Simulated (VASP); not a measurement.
A run of VASP 6.6.1 is set up as follows.

The input INCAR:

```
PREC = Accurate
ENCUT = 520
EDIFF = 1E-6
ISMEAR = 0
SIGMA = 0.1
LREAL = False
LASPH = True
NELM = 100
ALGO = Normal
ISIF = 2
LWAVE = False
LCHARG = False
GGA = PE
NBANDS = 20
```

KPOINTS

```
regular mesh
0
Gamma
  10 10 10
```

The input POSCAR:

```
Tl
1.0
    3.9119903500      0.0000000000      0.0000000000
    0.0000000000      3.9119903500      0.0000000000
    0.0000000000      0.0000000000      3.9119903500
Tl
2
Direct
    0.0000000000      0.0000000000      0.0000000000
    0.5000000000      0.5000000000      0.5000000000
```

Potentials or basis: VASP PAW PBE potentials, release 64 (Tl_d).

Launch:

```bash
$ cat potpaw_PBE.64/Tl_d/POTCAR > POTCAR
$ mpirun -np 1 vasp_std > vasp.out
```

Problem. Predict the band gap on the k mesh.

Solution. Zero (bands 13 and 14 overlap by 6.12 eV).

Problem. Predict the pressure.

Solution. 1.2 GPa.

Caveat: spin-orbit coupling is left out, which moves the levels of the heavy elements.

The PBE single point behind this (2 atoms in its input) took 36 s of wall time on one MPI rank of Intel Xeon Platinum 8488C (Sapphire Rapids). The host was shared with other jobs, which can slow a run.
